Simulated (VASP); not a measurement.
# GaAs in VASP: further runs, part 2 of 2

VASP 6.6.1. The steps go on from the part before.

## Step 5: Single point, LDA

This run uses another cell than the first one.

File INCAR:

```
  ALGO = Normal
  DIPOL = 0.5 0.5 0.500
  EDIFF = 1E-6
  ENCUT = 400
  GGA_COMPAT = F
  IDIPOL = 3
  ISIF = 2
  ISMEAR = 0
  LASPH = T
  LCHARG = F
  LDIPOL = T
  LREAL = F
  LWAVE = F
  NBANDS = 16
  NELM = 120
  NELMDL = -8
  PREC = Accurate
  SIGMA = 0.02
```

File KPOINTS:

```
k-points
0
Gamma
  12 12 1
```

File POSCAR:

```
GaAs
1.0
    3.8330000000      0.0000000000      0.0000000000
   -1.9165000000      3.3194753727      0.0000000000
    0.0000000000      0.0000000000     28.0000000000
Ga As
1 1
Direct
    0.3333333333      0.6666666667      0.5076607143
    0.6666666667      0.3333333333      0.4923392857
```

Potentials or basis: VASP PAW LDA potentials, release 64 (Ga_d, As).

Run with:

```sh
$ cat potpaw_LDA.64/Ga_d/POTCAR potpaw_LDA.64/As/POTCAR > POTCAR
$ mpirun -np 1 vasp_std > vasp.out
```

OUTCAR:

```text
EDIFF = 1E-6
   ENCUT = 400
   ISIF = 2
   ISMEAR = 0
   LASPH = T
   LREAL = F
   NELM = 120
   NELMDL = -8
   PREC = Accurate

 ion  position               nearest neighbor table
   1  0.333  0.667  0.508-   2 2.25   2 2.25   2 2.25
   2  0.667  0.333  0.492-   1 2.25   1 2.25   1 2.25

  LATTYP: Found a hexagonal cell.
 ALAT       =     3.8330000000
 C/A-ratio  =     7.3049830420

  Lattice vectors:

 A1 = (   3.8330000000,   0.0000000000,   0.0000000000)
 A2 = (  -1.9165000000,   3.3194753727,   0.0000000000)
 A3 = (   0.0000000000,   0.0000000000,  28.0000000000)

Analysis of symmetry for initial positions (statically):
=====================================================================
 Subroutine PRICEL returns:
 Original cell was already a primitive cell.

 Routine SETGRP: Setting up the symmetry group for a
 hexagonal supercell.

 Subroutine GETGRP returns: Found  6 space group operations
 (whereof  6 operations were pure point group operations)
 out of a pool of 24 trial point group operations.

The static configuration has the point symmetry C_3v.

Analysis of symmetry for dynamics (positions and initial velocities):
=====================================================================
 Subroutine PRICEL returns:
 Original cell was already a primitive cell.

 Routine SETGRP: Setting up the symmetry group for a
 hexagonal supercell.

 Subroutine GETGRP returns: Found  6 space group operations
 (whereof  6 operations were pure point group operations)
 out of a pool of 24 trial point group operations.

The dynamic configuration has the point symmetry C_3v.

 Subroutine INISYM returns: Found  6 space group operations
 (whereof  6 operations are pure point group operations),
 and found     1 'primitive' translations

[... 110 lines left out ...]
  Fermi-wavevector in a.u.,A,eV,Ry     =   0.605216  1.143692  4.983625  0.366286
  Thomas-Fermi vector in A             =   1.658857
   LORBIT       =      0    0 simple, 1 ext, 2 COOP (PROOUT), +10 PAW based schemes
   GGA     = CA    functional components
   LHFCALC =     F    Hartree Fock is set to
   AEXX    =    0.0000 exact exchange contribution
   IVDW    =     0    specifies the selected vdW correction
   LEPSILON=     F    determine dielectric tensor
   LRPA    =     F    only Hartree local field effects (RPA)
 non-spin polarized calculation
 Gauss-broadening in eV      SIGMA  =   0.02
  energy-cutoff  :      400.00
  volume of cell :      356.26
 maximum number of plane-waves:      6523
 NGX is ok and might be reduce to    28
   NGX = 13   NGY = 13   NGZ = 91

 dipolmoment           0.000000      0.000000      0.000002 electrons x Angstroem

 number of electron      18.0000006 magnetization

 dipolmoment           0.000000      0.000000     -0.042094 electrons x Angstroem

 Free energy of the ion-electron system (eV)
  ---------------------------------------------------
  ext. energy  EPLUGINS =         0.00000000
  ---------------------------------------------------
  free energy    TOTEN  =        -8.43302895 eV

  energy without entropy =       -8.43302895  energy(sigma->0) =       -8.43302895

 E-fermi :  -4.1665     XC(G=0):  -1.6761

 val. band max:       -4.2991228360   @ k =   0.3333   0.3333   0.0000
 cond. band min:      -2.5031073730   @ k =   0.0000   0.0000   0.0000
 fundamental gap:      1.7960154630
 Fermi energy:        -4.1665443295

 k-point     1 :       0.0000    0.0000    0.0000
  band No.  band energies     occupation
      1     -19.1809      2.00000
      2     -19.0537      2.00000
      3     -19.0537      2.00000
      4     -18.9455      2.00000
      5     -18.9455      2.00000
      6     -16.2401      2.00000
[... 338 lines left out ...]
      3     -19.0008      2.00000
      4     -18.9608      2.00000
      5     -18.9439      2.00000
      6     -14.0818      2.00000
[... 8 lines left out ...]
     15       4.2937      0.00000
     16       4.3414      0.00000

------------------------ aborting loop because EDIFF is reached ----------------------------------------

 vacuum level on the upper side and lower side of the slab       (xc-potential included)        -0.301         0.286

  FORCE on cell =-STRESS in cart. coord.  units (eV):
  Direction    XX          YY          ZZ          XY          YZ          ZX
  --------------------------------------------------------------------------------------
  -------------------------------------------------------------------------------------
  Total        3.1685298      3.1685298      0.1344430     -0.0000000      0.0000000      0.0000000
  in kB       14.2495803     14.2495803      0.6046198     -0.0000000      0.0000000      0.0000000
  external PRESSURE =       9.7012601 kB  Pullay stress =       0.0000000 kB

 VOLUME and BASIS-vectors are now :
 -----------------------------------------------------------------------------
  energy-cutoff  :      400.00
  volume of cell :      356.26
      direct lattice vectors                 reciprocal lattice vectors
     3.833000000  0.000000000  0.000000000     0.260892252  0.150626212  0.000000000
    -1.916500000  3.319475373  0.000000000     0.000000000  0.301252423  0.000000000
     0.000000000  0.000000000 28.000000000     0.000000000  0.000000000  0.035714286

 POSITION                                       TOTAL-FORCE (eV/Angst)
 -----------------------------------------------------------------------------------
     -0.00000      2.21298     14.21450        -0.000000      0.000000      0.451519
      1.91650      1.10649     13.78550         0.000000     -0.000000     -0.451519
 -----------------------------------------------------------------------------------
    total drift:                                0.000001     -0.000001      0.000611

  FREE ENERGIE OF THE ION-ELECTRON SYSTEM (eV)
  ---------------------------------------------------
  free  energy   TOTEN  =        -8.4330289474 eV

  energy  without entropy=       -8.4330289474  energy(sigma->0) =       -8.43302895

 vacuum level on the upper side and lower side of the slab         0.785         1.386
```

OSZICAR:

```text
N       E                     dE             d eps       ncg     rms          rms(c)
DAV:   1     0.739515074698E+02    0.73952E+02   -0.65194E+03   752   0.668E+02
DAV:   2    -0.164934645696E+01   -0.75601E+02   -0.72590E+02   736   0.159E+02
DAV:   3    -0.859698438255E+01   -0.69476E+01   -0.69078E+01   784   0.511E+01
[... 17 lines left out ...]
DAV:  21    -0.843300990594E+01   -0.19746E-04   -0.10816E-06   648   0.828E-03    0.449E-04
DAV:  22    -0.843302306069E+01   -0.13155E-04   -0.64281E-07   616   0.279E-03    0.565E-04
DAV:  23    -0.843302683758E+01   -0.37769E-05   -0.10139E-07   624   0.225E-03    0.220E-04
DAV:  24    -0.843302834492E+01   -0.15073E-05   -0.23952E-08   624   0.801E-04    0.128E-04
DAV:  25    -0.843302894736E+01   -0.60245E-06   -0.51185E-09   624   0.569E-04
   1 F= -.84330289E+01 E0= -.84330289E+01  d E =-.129143E-22
```

Run time: 2.2 min. Hardware: 1 thread of Intel Xeon 8481C, shared host; peak memory 0.32 GiB.

Results:

```
Free energy            : -8.4330 eV
Largest force          : 0.452 eV/Å
Band gap on the k mesh : 1.80 eV (least direct gap 1.94 eV)
```

Forces on the atoms (eV/Å):
```
Ga   0.000  0.000  0.452
As   0.000  0.000 -0.452
```

## Step 6: Single point, LDA

This run uses another cell than the first one.

File INCAR:

```
ALGO = Normal
DIPOL = 0.5 0.5 0.500
EDIFF = 1E-6
ENCUT = 400
GGA_COMPAT = False
IDIPOL = 3
ISIF = 2
ISMEAR = 0
LASPH = True
LCHARG = False
LDIPOL = True
LREAL = False
LWAVE = False
NBANDS = 16
NELM = 120
NELMDL = -8
PREC = Accurate
SIGMA = 0.02
```

KPOINTS is that of step 5.

File POSCAR:

```
GaAs
1.0
    3.8330000000      0.0000000000      0.0000000000
   -1.9165000000      3.3194753727      0.0000000000
    0.0000000000      0.0000000000     28.0000000000
Ga As
1 1
Direct
    0.3333333333      0.6666666667      0.5025535714
    0.6666666667      0.3333333333      0.4974464286
```

Potentials or basis: VASP PAW LDA potentials, release 64 (Ga_d, As).

Run with:

```sh
$ cat potpaw_LDA.64/Ga_d/POTCAR potpaw_LDA.64/As/POTCAR > POTCAR
$ mpirun -np 1 vasp_std > vasp.out
```

Run time: 2.2 min. Hardware: 1 thread of Intel Xeon 8481C, shared host; peak memory 0.33 GiB.

The run converged. Its results:

| Item | Value |
| --- | --- |
| Free energy | -8.3078 eV |
| Largest force | 0.292 eV/Å |
| Band gap on the k mesh | 1.47 eV (least direct gap 2.05 eV) |

Forces in eV/Å, atoms in the order of the input:
```
Ga   0.000  0.000  0.292
As   0.000  0.000 -0.292
```

Levels at points of the mesh, in eV from the valence-band top:
```tsv
k point	band 7	band 8	band 9	band 10	band 11	band 12
(0.00, 0.00, 0.00)	-2.65	-0.58	-0.58	1.46	4.01	4.96
(0.50, 0.00, 0.00)	-7.00	-2.39	-0.51	2.03	2.28	7.03
```

## Step 7: Single point, LDA

This run uses another cell than the first one.

File INCAR:

```
ALGO = Normal
DIPOL = 0.5 0.5 0.500
EDIFF = 1E-6
ENCUT = 400
GGA = CA
GGA_COMPAT = F
IDIPOL = 3
ISIF = 2
ISMEAR = 0
LASPH = T
LCHARG = F
LDIPOL = T
LREAL = F
LWAVE = F
NBANDS = 16
NELM = 120
NELMDL = -8
PREC = Accurate
SIGMA = 0.02
```

KPOINTS is that of step 6.

File POSCAR:

```
GaAs
1.0
    4.0870000000      0.0000000000      0.0000000000
   -2.0435000000      3.5394458253      0.0000000000
    0.0000000000      0.0000000000     28.0000000000
Ga As
1 1
Direct
    0.3333333333      0.6666666667      0.5153035714
    0.6666666667      0.3333333333      0.4846964286
```

Run with:

```sh
$ cat potpaw_LDA.64/Ga_d/POTCAR potpaw_LDA.64/As/POTCAR > POTCAR
$ mpirun -np 1 vasp_std > vasp.out
```

Run time: 3.5 min. Hardware: 1 thread of Intel Xeon 8481C, shared host; peak memory 0.34 GiB.

Results (log left out):

| Quantity | Value |
| --- | --- |
| Free energy | -8.2679 eV |
| Largest force | 1.337 eV/Å |
| Band gap on the k mesh | 0.97 eV (least direct gap 1.03 eV) |

Forces on the atoms (eV/Å):
```
Ga   0.000  0.000 -1.337
As   0.000  0.000  1.337
```

Levels at points of the mesh, in eV from the valence-band top:
```tsv
k point	band 5	band 6	band 7	band 8	band 9	band 10	band 11	band 12	band 13	band 14
(0.00, 0.00, 0.00)	-14.49	-10.98	-3.29	0.00	0.00	1.03	2.51	4.52	4.78	4.78
(0.50, 0.00, 0.00)	-14.47	-9.71	-5.74	-1.28	-1.05	0.97	2.59	5.41	6.67	6.93
```

## Step 8: The runs side by side

| cell | gap on the mesh (eV) | largest force (eV/Å) |
| --- | --- | --- |
| a = 3.706, b = 3.706, c = 28.000 Å, angles 90.0, 90.0, 120.0°, 2 atoms, atomic positions A | 2.10 | 0.45 |
| a = 4.087, b = 4.087, c = 28.000 Å, angles 90.0, 90.0, 120.0°, 2 atoms, atomic positions B | 0.48 | 1.98 |
| a = 3.706, b = 3.706, c = 28.000 Å, angles 90.0, 90.0, 120.0°, 2 atoms, atomic positions C | 2.06 | 0.77 |
| a = 3.833, b = 3.833, c = 28.000 Å, angles 90.0, 90.0, 120.0°, 2 atoms, atomic positions D | 1.80 | 0.45 |
| a = 3.833, b = 3.833, c = 28.000 Å, angles 90.0, 90.0, 120.0°, 2 atoms, atomic positions A | 1.47 | 0.29 |
| a = 4.087, b = 4.087, c = 28.000 Å, angles 90.0, 90.0, 120.0°, 2 atoms, atomic positions E | 0.97 | 1.34 |

Alike in all rows: task single point; level LDA; potentials or basis VASP PAW LDA potentials, release 64 (Ga_d, As); no spin polarisation; k mesh 12 × 12 × 1; cutoff (eV) 400; smearing gaussian 0.02 eV.

Caveats: semilocal functionals underestimate gaps, and a narrow one can read as zero (at least some runs).

Total energies depend on the potentials used, so only differences within one code and one set of settings carry meaning.
